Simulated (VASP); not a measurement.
# Si (I4/mmm) in VASP: a series of runs

Runs on Si. Level: r2SCAN. Tasks: single point.

Everything below comes from runs of VASP 6.6.1. Logs are shortened: lines on timing, memory, paths and dates and some standing lists are left out, and cuts for length are marked.

## Step 1: The cell of the first run

Symmetry: I4/mmm, No. 139, tetragonal system. Conventional cell: a = 7.183 Å, b = 7.183 Å, c = 3.999 Å, α = 90.00°, β = 90.00°, γ = 90.00°. Within 3.3 Å of Si (site symmetry m2m) lie 4 Si at 2.47 to 2.57 Å.

## Step 2: Single point, r2SCAN (strain +0.080 along x and y, +0.040 along z)

POSCAR

```
Si
1.0
   -3.5914798332      3.5914798332      1.9992810864
    3.5914798332     -3.5914798332      1.9992810864
    3.5914798332      3.5914798332     -1.9992810864
Si
4
Direct
    0.1788010600      0.1788010600      0.3576021200
    0.8211989400      0.8211989400      0.6423978800
    0.1788010600      0.8211989400      0.0000000000
    0.8211989400      0.1788010600      0.0000000000
```

INCAR.step1

```
SYSTEM = Si
PREC     = Accurate       ! precision mode
ENCUT    = 520            ! plane-wave cutoff, eV
ISMEAR   = 0              ! smearing method
SIGMA    = 0.03           ! smearing width, eV
LREAL    = .False.        ! projectors in reciprocal space
LASPH    = .True.         ! aspherical terms in the spheres
NELM     = 80             ! most SCF steps
NBANDS   = 16             ! bands
GGA      = PE             ! functional
ALGO     = Normal         ! electronic algorithm
EDIFF    = 1E-4           ! SCF threshold, eV
LWAVE    = .True.         ! write WAVECAR
LCHARG   = .False.        ! write CHGCAR
```

INCAR.step2

```
SYSTEM = Si
PREC     = Accurate       ! precision mode
ENCUT    = 520            ! plane-wave cutoff, eV
EDIFF    = 1E-7           ! SCF threshold, eV
ISMEAR   = 0              ! smearing method
SIGMA    = 0.03           ! smearing width, eV
LREAL    = .False.        ! projectors in reciprocal space
LASPH    = .True.         ! aspherical terms in the spheres
NELM     = 80             ! most SCF steps
ALGO     = Normal         ! electronic algorithm
ISIF     = 2              ! what is computed and relaxed
LWAVE    = .False.        ! write WAVECAR
LCHARG   = .True.         ! write CHGCAR
METAGGA  = R2SCAN         ! meta-GGA
LMIXTAU  = .True.       
LELF     = .True.         ! ELF
LVHAR    = .True.       
NBANDS   = 16             ! bands
ISTART   = 1
```

KPOINTS

```
Automatic mesh
0
Gamma
  10 10 10
  0 0 0
```

Potentials or basis: VASP PAW PBE potentials, release 64 (Si).

Launch:

```sh
$ cat potpaw_PBE.64/Si/POTCAR > POTCAR
$ cp INCAR.step1 INCAR
$ mpirun -np 1 vasp_std > vasp.out
$ cp INCAR.step2 INCAR
$ mpirun -np 1 vasp_std > vasp.out
```

OUTCAR:

```text
SYSTEM = Si
   PREC = Accurate
   ENCUT = 520
   EDIFF = 1E-7
   ISMEAR = 0
   LREAL = .False.
   LASPH = .True.
   NELM = 80
   ISIF = 2
   METAGGA = R2SCAN
   ISTART = 1

 ion  position               nearest neighbor table
   1  0.179  0.179  0.358-   2 2.47   2 2.47   3 2.57   4 2.57
   2  0.821  0.821  0.642-   1 2.47   1 2.47   4 2.57   3 2.57
   3  0.179  0.821  0.000-   4 2.47   4 2.47   2 2.57   1 2.57
   4  0.821  0.179  0.000-   3 2.47   3 2.47   2 2.57   1 2.57

  LATTYP: Found a body centered tetragonal cell.
 ALAT       =     7.1829596664
 C/A-ratio  =     0.5566733434

  Lattice vectors:

 A1 = (  -3.5914798332,   3.5914798332,   1.9992810864)
 A2 = (   3.5914798332,  -3.5914798332,   1.9992810864)
 A3 = (   3.5914798332,   3.5914798332,  -1.9992810864)

Analysis of symmetry for initial positions (statically):
=====================================================================
 Subroutine PRICEL returns:
 Original cell was already a primitive cell.

 Routine SETGRP: Setting up the symmetry group for a
 body centered tetragonal supercell.

 Subroutine GETGRP returns: Found 16 space group operations
 (whereof 16 operations were pure point group operations)
 out of a pool of 16 trial point group operations.

The static configuration has the point symmetry D_4h.

Analysis of symmetry for dynamics (positions and initial velocities):
=====================================================================
 Subroutine PRICEL returns:
 Original cell was already a primitive cell.

 Routine SETGRP: Setting up the symmetry group for a
 body centered tetragonal supercell.

 Subroutine GETGRP returns: Found 16 space group operations
 (whereof 16 operations were pure point group operations)
 out of a pool of 16 trial point group operations.

The dynamic configuration has the point symmetry D_4h.

 Subroutine INISYM returns: Found 16 space group operations
 (whereof 16 operations are pure point group operations),
 and found     1 'primitive' translations

----------------------------------------------------------------------------------------

                                     Primitive cell

  volume of cell :     103.1527

  direct lattice vectors                    reciprocal lattice vectors
    -3.591479833  3.591479833  1.999281086     0.000000000  0.139218379  0.250089897
     3.591479833 -3.591479833  1.999281086     0.139218379  0.000000000  0.250089897
[... 91 lines left out ...]
   EDIFFG = 0.1E-05   stopping-criterion for IOM
   NSW    =      0    number of steps for IOM
   IBRION =     -1    ionic relax: 0-MD 1-quasi-New 2-CG
   NFREE  =      0    steps in history (QN), initial steepest desc. (CG)
   ISIF   =      2    stress and relaxation
   ISYM   =      2    0-nonsym 1-usesym 2-fastsym
   POTIM  = 0.5000    time-step for ionic-motion
   TEBEG  =    0.0;   TEEND  =   0.0 temperature during run
   PSTRESS=    0.0 pullay stress
   NELECT =      16.0000    total number of electrons
   NUPDOWN=      -1.0000    fix difference up-down
   EMIN   =  10.00;   EMAX   =-10.00  energy-range for DOS
   EFERMI =   0.00;   METHOD = LEGACY
   ISMEAR =     0;   SIGMA  =   0.03  broadening in eV -4-tet -1-fermi 0-gaus
   EFERMI_NEDOS =   21; number of points for ismear=-14 and -15
   IALGO  =     38    algorithm
   IMIX   =      4    mixing-type and parameters
     AMIX     =   0.40;   BMIX     =  1.00
     AMIX_MAG =   1.60;   BMIX_MAG =  1.00
  volume/ion in A,a.u.               =      25.79       174.03
  Fermi-wavevector in a.u.,A,eV,Ry     =   0.879605  1.662213 10.526906  0.773706
  Thomas-Fermi vector in A             =   1.999852
   LORBIT       =      0    0 simple, 1 ext, 2 COOP (PROOUT), +10 PAW based schemes
   METAGGA = R2SCAN    functional components
   LHFCALC =     F    Hartree Fock is set to
   AEXX    =    0.0000 exact exchange contribution
   IVDW    =     0    specifies the selected vdW correction
   LEPSILON=     F    determine dielectric tensor
   LRPA    =     F    only Hartree local field effects (RPA)
 non-spin polarized calculation
 Gauss-broadening in eV      SIGMA  =   0.03
  energy-cutoff  :      520.00
  volume of cell :      103.15
 maximum number of plane-waves:      2807
 NGX is ok and might be reduce to    42

 number of electron      15.9999999 magnetization

 Free energy of the ion-electron system (eV)
  ---------------------------------------------------
  ext. energy  EPLUGINS =         0.00000000
  ---------------------------------------------------
  free energy    TOTEN  =       -33.83002351 eV

  energy without entropy =      -33.83002351  energy(sigma->0) =      -33.83002351

 E-fermi :   3.6644     XC(G=0):  -8.7937

 val. band max:        3.5262595926   @ k =   0.5000   0.5000   0.5000
 cond. band min:       4.0605660196   @ k =   0.3000   0.2000   0.2000
 fundamental gap:      0.5343064270
 Fermi energy:         3.6643699997

 k-point     1 :       0.0000    0.0000    0.0000
  band No.  band energies     occupation
      1      -7.7361      2.00000
      2      -4.3419      2.00000
      3      -1.7555      2.00000
      4      -1.7555      2.00000
      5       0.4269      2.00000
      6       2.3921      2.00000
[... 433 lines left out ...]
      3      -3.2298      2.00000
      4      -1.3255      2.00000
      5      -0.0382      2.00000
      6       1.1084      2.00000
[... 8 lines left out ...]
     15       9.6621      0.00000
     16      10.4273      0.00000

 [... further k-points ...]

------------------------ aborting loop because EDIFF is reached ----------------------------------------

  FORCE on cell =-STRESS in cart. coord.  units (eV):
  Direction    XX          YY          ZZ          XY          YZ          ZX
  --------------------------------------------------------------------------------------
  -------------------------------------------------------------------------------------
  Total       -8.0563110     -8.0563110     -5.6684863      0.0000000      0.0000000      0.0000000
  in kB     -125.1313389   -125.1313389    -88.0434336      0.0000000      0.0000000      0.0000000
  external PRESSURE =    -112.7687038 kB  Pullay stress =       0.0000000 kB

 VOLUME and BASIS-vectors are now :
 -----------------------------------------------------------------------------
  energy-cutoff  :      520.00
  volume of cell :      103.15
      direct lattice vectors                 reciprocal lattice vectors
    -3.591479833  3.591479833  1.999281086     0.000000000  0.139218379  0.250089897
     3.591479833 -3.591479833  1.999281086     0.139218379  0.000000000  0.250089897
     3.591479833  3.591479833 -1.999281086     0.139218379  0.139218379  0.000000000

 POSITION                                       TOTAL-FORCE (eV/Angst)
 -----------------------------------------------------------------------------------
      1.28432      1.28432     -0.00000        -0.238022     -0.238022     -0.000000
      2.30716      2.30716      1.99928         0.238022      0.238022      0.000000
      2.30716     -2.30716      1.99928         0.238022     -0.238022     -0.000000
     -2.30716      2.30716      1.99928        -0.238022      0.238022      0.000000
 -----------------------------------------------------------------------------------
    total drift:                               -0.000000      0.000000     -0.000000

  FREE ENERGIE OF THE ION-ELECTRON SYSTEM (eV)
  ---------------------------------------------------
  free  energy   TOTEN  =       -33.8300235092 eV

  energy  without entropy=      -33.8300235092  energy(sigma->0) =      -33.83002351
```

OSZICAR.step1:

```text
N       E                     dE             d eps       ncg     rms          rms(c)
DAV:   1     0.254807677761E+02    0.25481E+02   -0.56436E+03  3264   0.793E+02
DAV:   2    -0.189070360671E+02   -0.44388E+02   -0.40295E+02  4440   0.113E+02
DAV:   3    -0.208560449900E+02   -0.19490E+01   -0.19316E+01  4408   0.222E+01
DAV:   4    -0.208839414913E+02   -0.27897E-01   -0.27890E-01  4144   0.342E+00
DAV:   5    -0.208846166141E+02   -0.67512E-03   -0.67509E-03  4464   0.510E-01    0.529E+00
DAV:   6    -0.207369643223E+02    0.14765E+00   -0.61290E-02  3872   0.113E+00    0.318E+00
DAV:   7    -0.206593099728E+02    0.77654E-01   -0.14117E-01  3920   0.178E+00    0.232E-01
DAV:   8    -0.206633757354E+02   -0.40658E-02   -0.12950E-02  3816   0.557E-01    0.121E-01
DAV:   9    -0.206642949132E+02   -0.91918E-03   -0.13270E-03  4360   0.193E-01    0.771E-02
DAV:  10    -0.206644428247E+02   -0.14791E-03   -0.18439E-04  3864   0.663E-02    0.143E-02
DAV:  11    -0.206644550652E+02   -0.12241E-04   -0.17523E-05  2728   0.230E-02
   1 F= -.20664455E+02 E0= -.20664455E+02  d E =-.175872E-16
```

Wall time 6.5 min (1 thread of Intel Xeon Platinum 8488C (Sapphire Rapids), shared host); peak memory 0.34 GiB.

What came out:

* Free energy: -33.8300 eV
* Pressure: -11.3 GPa
* Largest force: 0.337 eV/Å
* Band gap on the k mesh: 0.53 eV (least direct gap 1.11 eV)

Forces on the atoms (eV/Å):
```
Si  -0.238 -0.238  0.000
Si   0.238  0.238  0.000
Si   0.238 -0.238  0.000
Si  -0.238  0.238  0.000
```

Caveat: the cell differs from its parent crystal (strain +0.080 along x and y, +0.040 along z); the cell stands under tension; the PAW data sets were made with another functional, which shifts forces and pressure a little.

## Step 3: Single point, r2SCAN (strain +0.080 along x and y, +0.080 along z)

POSCAR

```
Si
1.0
   -3.5914798332      3.5914798332      2.0761765128
    3.5914798332     -3.5914798332      2.0761765128
    3.5914798332      3.5914798332     -2.0761765128
Si
4
Direct
    0.1788010600      0.1788010600      0.3576021200
    0.8211989400      0.8211989400      0.6423978800
    0.1788010600      0.8211989400      0.0000000000
    0.8211989400      0.1788010600      0.0000000000
```

INCAR.step1

```
ALGO = Normal
EDIFF = 1E-4
ENCUT = 520
GGA = PE
ISMEAR = 0
LASPH = True
LCHARG = False
LREAL = False
LWAVE = True
NBANDS = 16
NELM = 100
PREC = Accurate
SIGMA = 0.03
```

INCAR.step2

```
ALGO = Normal
EDIFF = 1E-7
ENCUT = 520
ISIF = 2
ISMEAR = 0
ISTART = 1
LASPH = True
LCHARG = False
LMIXTAU = True
LREAL = False
LWAVE = False
METAGGA = R2SCAN
NBANDS = 16
NELM = 100
PREC = Accurate
SIGMA = 0.03
```

KPOINTS

```
k-points
0
Gamma
  10 10 10
```

Potentials or basis: VASP PAW PBE potentials, release 64 (Si).

Launch:

```sh
$ cat potpaw_PBE.64/Si/POTCAR > POTCAR
$ cp INCAR.step1 INCAR
$ mpirun -np 1 vasp_std > vasp.out
$ cp INCAR.step2 INCAR
$ mpirun -np 1 vasp_std > vasp.out
```

Wall time 7.1 min (1 thread of Intel Xeon Platinum 8488C (Sapphire Rapids), shared host); peak memory 0.35 GiB.

Results (log left out):

| Quantity | Value |
| --- | --- |
| Free energy | -33.5576 eV |
| Pressure | -12.5 GPa |
| Largest force | 0.248 eV/Å |
| Band gap on the k mesh | 0.55 eV (least direct gap 0.69 eV) |

Forces on the atoms (eV/Å):
```
Si  -0.176 -0.176  0.000
Si   0.176  0.176  0.000
Si   0.176 -0.176  0.000
Si  -0.176  0.176  0.000
```

Stress tensor (GPa, compression positive):
```
-12.26   0.00   0.00
  0.00 -12.26   0.00
  0.00   0.00 -12.97
```

Levels at points of the mesh, in eV from the valence-band top:
| k point | band 5 | band 6 | band 7 | band 8 | band 9 | band 10 | band 11 | band 12 |
| --- | --- | --- | --- | --- | --- | --- | --- | --- |
| (0.00, 0.00, 0.00) | -3.03 | -1.29 | -1.29 | -0.38 | 1.28 | 1.28 | 1.81 | 2.52 |
| (0.50, 0.00, 0.00) | -3.58 | -2.82 | -1.92 | -1.22 | 1.29 | 2.25 | 3.39 | 3.80 |
| (0.50, 0.50, 0.00) | -2.26 | -1.67 | -1.47 | -1.37 | 1.49 | 2.08 | 2.10 | 3.87 |
| (0.50, 0.50, 0.50) | -2.48 | -0.23 | 0.00 | 0.00 | 0.69 | 1.17 | 3.34 | 4.09 |

Caveat: the cell differs from its parent crystal (strain +0.080 along x and y, +0.080 along z); the cell stands under tension; the PAW data sets were made with another functional, which shifts forces and pressure a little.
